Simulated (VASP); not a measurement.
Crystal: N.

```
CELL_PARAMETERS angstrom
2.55495 0.00000 0.00000
-1.27747 2.21265 0.00000
0.00000 0.00000 2.43618
ATOMIC_POSITIONS crystal
N 0.66667 0.33333 0.25000
N 0.33333 0.66667 0.75000
```

Base run:

- Program: VASP 6.6.1
- Functional: r2SCAN
- Potentials or basis: VASP PAW PBE potentials, release 64 (N)
- Cutoff: 660 eV
- k mesh: 12 × 12 × 10
- Occupations: fermi-dirac, width 0.02 eV
- Spin: no spin polarisation

Its results: band gap on the k mesh zero (bands 5 and 6 overlap by 4.60 eV); pressure 1.4 GPa.

Problem. The run is repeated on the same cell with these changes: functional from r2SCAN to PBE; cutoff from 660 eV to 600 eV. What comes out?

Solution. Band gap on the k mesh zero (bands 5 and 6 overlap by 4.43 eV); pressure 4.8 GPa.

Caveats: the PAW data sets were made with another functional, which shifts forces and pressure a little (at least some runs); the cell stands under pressure (at least some runs).

Wall-clock times with 2 atoms in the input: PBE single point, 23 s; r2SCAN single point, 1.7 min. They ran on one MPI rank of Intel Xeon 8259CL. Launch command: `mpirun -np 1 vasp_std > vasp.out`. Each time covers all that its run computed. The hosts were shared with other jobs, which can slow a run.
